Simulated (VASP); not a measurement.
Set up this calculation in VASP 6.6.1, as the native input.

```
Task                   : single point
Functional             : PBEsol
Potentials or basis    : VASP PAW PBE potentials, release 64 (Cm, Sb)
Cutoff                 : 520 eV
k mesh                 : 10 × 10 × 10
Occupations            : gaussian, width 0.05 eV
Spin                   : collinear spin
Starting moments       : [7.46, 0.0] μB
Dipole correction      : no
Further INCAR settings : ALGO = Normal; EDIFF = 1e-07; NBANDS = 22
```

The structure of CmSb lies in POSCAR:

```
CmSb
1.0
    0.0000000000      3.1172186676      3.1172186676
    3.1172186676      0.0000000000      3.1172186676
    3.1172186676      3.1172186676      0.0000000000
Cm Sb
1 1
Direct
    0.5000000000      0.5000000000      0.5000000000
    0.0000000000      0.0000000000      0.0000000000
```

The input as run:

INCAR

```
ALGO     = Normal         # electronic algorithm
EDIFF    = 1E-7           # SCF threshold, eV
ENCUT    = 520            # plane-wave cutoff, eV
GGA      = PS             # functional
ISIF     = 2              # what is computed and relaxed
ISMEAR   = 0              # smearing method
ISPIN    = 2              # spin polarisation
LASPH    = T              # aspherical terms in the spheres
LCHARG   = F              # write CHGCAR
LMAXMIX  = 6              # l up to which the mixer works
LORBIT   = 11             # projections on sites
LREAL    = F              # projectors in reciprocal space
LWAVE    = F              # write WAVECAR
MAGMOM   = 7.46 0         # initial moments
NBANDS   = 22             # bands
NELM     = 150            # most SCF steps
PREC     = Accurate       # precision mode
SIGMA    = 0.05           # smearing width, eV
```

KPOINTS

```
k-points
0
Gamma
  10 10 10
```

Potentials or basis: VASP PAW PBE potentials, release 64 (Cm, Sb).

Launch:

```sh
$ cat potpaw_PBE.64/Cm/POTCAR potpaw_PBE.64/Sb/POTCAR > POTCAR
$ mpirun -np 1 vasp_std > vasp.out
```

Results of the run:

```
Pressure                                              : -1.3 GPa
Band gap on the k mesh                                : zero (filled and empty bands overlap)
Net moment                                            : 6.98 μB per cell
Site moments                                          : Cm +6.74; Sb -0.08 μB
Valence electrons inside the program's atomic spheres : Cm 16.10; Sb 2.57
```

Caveat: the magnetic or orbital state may not be the lowest; the PAW data sets were made with another functional, which shifts forces and pressure a little; spin-orbit coupling is left out, which moves the levels of the heavy elements.

Run time: 7 min on 1 thread of Intel(R) Xeon(R) Platinum 8275CL CPU @ 3.00GHz (Skylake/Cascade Lake), with other jobs on the host, peak memory 0.34 GiB.
